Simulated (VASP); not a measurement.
# W8C9 in VASP: single point with PBE+D3(BJ)

Aim: the single point of W8C9 with PBE+D3(BJ).

Everything below comes from runs of VASP 6.6.1. Logs are shortened: lines on timing, memory, paths and dates and some standing lists are left out, and cuts for length are marked.

**1. The cell of the first run**

The cell holds a slab with vacuum, 17 atoms: a = 5.795 Å, b = 5.795 Å, c = 15.244 Å, α = 90.00°, β = 90.00°, γ = 120.00°.

**2. Single point, PBE+D3(BJ)**

File INCAR:

```
SYSTEM = W8C9
PREC = Accurate
ENCUT = 520
EDIFF = 1E-6
ISMEAR = -1
SIGMA = 0.15
LREAL = Auto
LASPH = .TRUE.
NELM = 100
ALGO = Normal
ISIF = 2
LWAVE = .FALSE.
LCHARG = .TRUE.
GGA = PE
IVDW = 12
LELF = .TRUE.
LVHAR = .TRUE.
NBANDS = 88
```

File KPOINTS:

```
regular mesh
0
G
  3 3 1
  0 0 0
```

File POSCAR:

```
W8C9
1.0
    5.7948000000      0.0000000000      0.0000000000
   -2.8974000000      5.0184440000      0.0000000000
    0.0000000000      0.0000000000     15.2442500000
W C
8 9
Direct
    0.0000000000      0.0000000000      0.0655985000
    0.0001927198      0.0000706970      0.2630118224
    0.0000000000      0.5000000000      0.0655985000
    0.0048054280      0.5023905810      0.2480627547
    0.5000000000      0.0000000000      0.0655985000
    0.4979135238     -0.0045160521      0.2480651343
    0.5000000000      0.5000000000      0.0655985000
    0.4979231109      0.5023967044      0.2480636914
    0.3272141209      0.1635919686      0.1541320580
    0.3721196531      0.1860734306      0.3390389096
    0.3333505134      0.6666750030      0.1493969965
    0.3336149250      0.6667803901      0.3227562128
    0.8365028356      0.1635232757      0.1541264464
    0.8145424735      0.1859200141      0.3390613545
    0.8365100370      0.6729557616      0.1541193189
    0.8145540365      0.6285712675      0.3390682481
    0.6672514968      0.3336107726      0.3595770914
```

Potentials or basis: VASP PAW PBE potentials, release 64 (W_sv, C).

The run is started by

```bash
cat potpaw_PBE.64/W_sv/POTCAR potpaw_PBE.64/C/POTCAR > POTCAR
mpirun -np 1 vasp_std > vasp.out
```

OUTCAR:

```text
SYSTEM = W8C9
   PREC = Accurate
   ENCUT = 520
   EDIFF = 1E-6
   ISMEAR = -1
   LREAL = Auto
   LASPH = .TRUE.
   NELM = 100
   ISIF = 2
   GGA = PE
   IVDW = 12
 IVDW          = 12

 ion  position               nearest neighbor table
   1  0.000  0.000  0.066-  13 2.12  15 2.12   9 2.13   7 2.90   3 2.90   3 2.90   7 2.90   5 2.90
                             5 2.90   2 3.01
   2  0.000  0.000  0.263-  14 2.20  16 2.20  10 2.20   9 2.33  15 2.33  13 2.33   8 2.91   6 2.91
                             4 2.91   6 2.91   4 2.91   8 2.91   1 3.01
   3  0.000  0.500  0.066-  11 2.10  15 2.16  13 2.16   4 2.78   5 2.90   1 2.90   1 2.90   5 2.90
                             7 2.90   7 2.90
   4  0.005  0.502  0.248-  12 2.00  16 2.12  14 2.12  13 2.22  15 2.22  11 2.23  17 2.40   3 2.78
                             6 2.86   8 2.86   2 2.91   2 2.91   8 2.94   6 2.94
   5  0.500  0.000  0.066-  11 2.10   9 2.16  13 2.16   6 2.78   7 2.90   3 2.90   7 2.90   3 2.90
                             1 2.90   1 2.90
   6  0.498  0.995  0.248-  12 2.00  10 2.12  14 2.12  13 2.22   9 2.22  11 2.23  17 2.40   5 2.78
                             8 2.86   4 2.86   2 2.91   2 2.91   4 2.94   8 2.94
   7  0.500  0.500  0.066-  11 2.10   9 2.16  15 2.16   8 2.78   1 2.90   5 2.90   5 2.90   1 2.90
                             3 2.90   3 2.90
   8  0.498  0.502  0.248-  12 2.00  10 2.12  16 2.12  15 2.22   9 2.22  11 2.23  17 2.40   7 2.78
                             6 2.86   4 2.86   2 2.91   2 2.91   4 2.94   6 2.94
   9  0.327  0.164  0.154-   1 2.13   5 2.16   7 2.16   8 2.22   6 2.22   2 2.33
  10  0.372  0.186  0.339-  17 1.51   8 2.12   6 2.12   2 2.20
  11  0.333  0.667  0.149-   7 2.10   5 2.10   3 2.10   4 2.23   6 2.23   8 2.23
  12  0.334  0.667  0.323-   8 2.00   6 2.00   4 2.00
  13  0.837  0.164  0.154-   1 2.12   3 2.16   5 2.16   6 2.22   4 2.22   2 2.33
  14  0.815  0.186  0.339-  17 1.51   4 2.12   6 2.12   2 2.20
  15  0.837  0.673  0.154-   1 2.12   3 2.16   7 2.16   8 2.22   4 2.22   2 2.33
  16  0.815  0.629  0.339-  17 1.51   4 2.12   8 2.12   2 2.20
  17  0.667  0.334  0.360-  16 1.51  14 1.51  10 1.51   4 2.40   8 2.40   6 2.40

  LATTYP: Found a hexagonal cell.
 ALAT       =     5.7948000000
 C/A-ratio  =     2.6306775040

  Lattice vectors:

 A1 = (   5.7948000000,   0.0000000000,   0.0000000000)
 A2 = (  -2.8974000000,   5.0184440000,   0.0000000000)
 A3 = (   0.0000000000,   0.0000000000,  15.2442500000)

Analysis of symmetry for initial positions (statically):
=====================================================================
 Subroutine PRICEL returns:
 Original cell was already a primitive cell.

 Routine SETGRP: Setting up the symmetry group for a
 hexagonal supercell.

 Subroutine GETGRP returns: Found  1 space group operations
 (whereof  1 operations were pure point group operations)
 out of a pool of 24 trial point group operations.

The static configuration has the point symmetry C_1 .

[... 134 lines left out ...]
   NUPDOWN=      -1.0000    fix difference up-down
   EMIN   =  10.00;   EMAX   =-10.00  energy-range for DOS
   EFERMI =   0.00;   METHOD = LEGACY
   ISMEAR =    -1;   SIGMA  =   0.15  broadening in eV -4-tet -1-fermi 0-gaus
   EFERMI_NEDOS =   21; number of points for ismear=-14 and -15
   IALGO  =     38    algorithm
   IMIX   =      4    mixing-type and parameters
     AMIX     =   0.40;   BMIX     =  1.00
     AMIX_MAG =   1.60;   BMIX_MAG =  1.00
  volume/ion in A,a.u.               =      26.08       175.98
  Fermi-wavevector in a.u.,A,eV,Ry     =   1.135684  2.146132 17.548499  1.289778
  Thomas-Fermi vector in A             =   2.272389
   LORBIT       =      0    0 simple, 1 ext, 2 COOP (PROOUT), +10 PAW based schemes
   GGA     = PE    functional components
   LHFCALC =     F    Hartree Fock is set to
   AEXX    =    0.0000 exact exchange contribution
   IVDW    =    12    specifies the selected vdW correction
   LEPSILON=     F    determine dielectric tensor
   LRPA    =     F    only Hartree local field effects (RPA)
 non-spin polarized calculation
  energy-cutoff  :      520.00
  volume of cell :      443.32
 maximum number of plane-waves:     11949
 NGX is ok and might be reduce to    48

 number of electron     148.0000001 magnetization

 Free energy of the ion-electron system (eV)
  ---------------------------------------------------
  ext. energy  EPLUGINS =         0.00000000
  ---------------------------------------------------
  free energy    TOTEN  =      -172.06596566 eV

  energy without entropy =     -171.54097359  energy(sigma->0) =     -171.80346962

 E-fermi :   0.9761     XC(G=0):  -6.6102

 val. band max:        0.8840708553   @ k =   0.3333   0.3333   0.0000
 cond. band min:       1.0271462787   @ k =   0.0000   0.0000   0.0000
 fundamental gap:      0.1430754234
 Fermi energy:         0.9760641350

 k-point     1 :       0.0000    0.0000    0.0000
  band No.  band energies     occupation
      1     -73.5412      2.00000
      2     -72.9942      2.00000
      3     -72.9353      2.00000
      4     -72.9053      2.00000
      5     -72.9053      2.00000
      6     -72.8187      2.00000
[... 434 lines left out ...]
     85       3.4812      0.00000
     86       3.5467      0.00000
 [bands above 86 left out]

------------------------ aborting loop because EDIFF is reached ----------------------------------------

 Edisp (eV)   -4.76105

 E8    (eV) :    -2.2453

  FORCE on cell =-STRESS in cart. coord.  units (eV):
  Direction    XX          YY          ZZ          XY          YZ          ZX
  --------------------------------------------------------------------------------------
  -------------------------------------------------------------------------------------
  Total      -5.41689    -5.40330     0.75239    -0.00901    -0.03010    -0.06336
  in kB     -19.57703   -19.52793     2.71919    -0.03258    -0.10877    -0.22899
  external pressure =      -12.13 kB  Pullay stress =        0.00 kB

 VOLUME and BASIS-vectors are now :
 -----------------------------------------------------------------------------
  energy-cutoff  :      520.00
  volume of cell :      443.32
      direct lattice vectors                 reciprocal lattice vectors
     5.794800000  0.000000000  0.000000000     0.172568510  0.099632476  0.000000000
    -2.897400000  5.018444000  0.000000000     0.000000000  0.199264951  0.000000000
     0.000000000  0.000000000 15.244250000     0.000000000  0.000000000  0.065598504

 POSITION                                       TOTAL-FORCE (eV/Angst)
 -----------------------------------------------------------------------------------
      0.00000      0.00000      1.00000         0.004324      0.002125      0.962011
      0.00091      0.00035      4.00942         0.001920      0.002654     -0.045542
     -1.44870      2.50922      1.00000        -0.195169     -0.113485     -0.381872
     -1.42778      2.52122      3.78153         0.010295      0.004508     -0.008678
      2.89740      0.00000      1.00000         0.002709      0.228576     -0.382679
      0.00099      4.99578      3.78157        -0.003815     -0.010544     -0.007585
[... 9 lines left out ...]
      2.89896      3.15445      5.16884        -0.000930      0.022948      0.070445
      2.89999      1.67421      5.48148        -0.002408     -0.001773      0.057163
 -----------------------------------------------------------------------------------
    total drift:                                0.004867      0.001972     -0.032327

  FREE ENERGIE OF THE ION-ELECTRON SYSTEM (eV)
  ---------------------------------------------------
  free  energy   TOTEN  =      -176.8270140049 eV

  energy  without entropy=     -176.3020219328  energy(sigma->0) =     -176.56451797
```

Run time: 9.9 min. Hardware: 1 thread of Intel Xeon 8481C, shared host; peak memory 0.63 GiB.

Results:

* Free energy: -176.8270 eV
* Largest force: 0.962 eV/Å
* Band gap on the k mesh: zero (bands 74 and 75 overlap by 0.54 eV)
* Dispersion energy per atom: -0.280 eV

Forces in eV/Å, atoms in the order of the input:
```
W    0.004  0.002  0.962
W    0.002  0.003 -0.046
W   -0.195 -0.113 -0.382
W    0.010  0.005 -0.009
W    0.003  0.229 -0.383
W   -0.004 -0.011 -0.008
W    0.200 -0.113 -0.383
W   -0.012  0.003 -0.008
C   -0.008 -0.004 -0.026
C   -0.023 -0.016  0.070
C    0.003  0.001  0.000
C   -0.003 -0.002  0.065
C    0.005  0.002 -0.027
C    0.018 -0.010  0.071
C    0.003  0.003 -0.025
C   -0.001  0.023  0.070
C   -0.002 -0.002  0.057
```

Levels at points of the mesh, in eV from the Fermi level:
```tsv
k point	band 71	band 72	band 73	band 74	band 75	band 76	band 77	band 78	band 79	band 80
(0.00, 0.00, 0.00)	0.06	0.25	0.25	0.42	0.50	0.50	1.02	1.97	2.06	2.06
```

Caveat: the k points lie up to 0.42 Å⁻¹ apart, too coarse for converged energies and pressures of a metal; there is no dipole correction, which matters where the two faces differ; spin-orbit coupling is left out, which moves the levels of the heavy elements.

The gap in the log of VASP goes by the Fermi energy; the results here count the filled bands.